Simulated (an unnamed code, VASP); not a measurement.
Two plane-wave programs on Te2Mo

```
Te Mo
1.0
     3.46993    0.00000    0.00000
    -1.73496    3.00505    0.00000
     0.00000    0.00000   25.12851
Te Mo
4 2
Direct
  0.45464 0.75547 0.06521
  0.53809 0.23921 0.79189
  0.54536 0.24453 0.93479
  0.46191 0.76079 0.20811
  0.20904 0.57568 0.86323
  0.79096 0.42432 0.13677
```

Change from the starting cell: mode 4 (20.3 1/cm) frozen in, largest displacement -0.400 Å.

Alike in both runs: task single point; functional LDA; k mesh 12 × 12 × 2; occupations gaussian, width 0.05 eV; no spin polarisation.

|  | VASP | unnamed code |
| --- | --- | --- |
| version | VASP 6.6.1 | unnamed code |
| potentials or method | VASP PAW LDA potentials, release 64 (Te, Mo_sv) | scalar-relativistic, plane waves, PAW |
| plane-wave cutoff (eV) | 520 | 420 |
| valence electrons in the cell | 52 | 92 |

```tsv
	VASP	unnamed code	unnamed code less VASP
gap on the k mesh at the Fermi level (eV)	0.88	0.90	+0.015
least direct gap on the mesh (eV)	1.17	1.17	-0.001
rms of the force components (eV/Å)	0.043	0.050	+0.0071
```

LDA's correlation is that of Perdew and Zunger in VASP and of Perdew and Wang (1992) in the unnamed code. Atom by atom the forces differ by 0.027 eV/Å (rms over components). VASP's potentials hold 52 valence electrons a cell and the unnamed code's 92, so a difference there can come from the potentials and not from the codes.

Spin-orbit coupling is off throughout.

Run times:

- unnamed code: 47 s of wall time on 2 threads of an AMD EPYC 7R43 (Zen 3), started by `dft run input.yaml --threads 2 --pin off --max-ram 5120MiB --backend cpu --events-out ev --progress --plain --runs-dir out`.

Each run was timed once on a host shared with other jobs, which can slow it. A time includes anything else that the run computed. The unnamed code was a development build. These times show the scale of the cost.
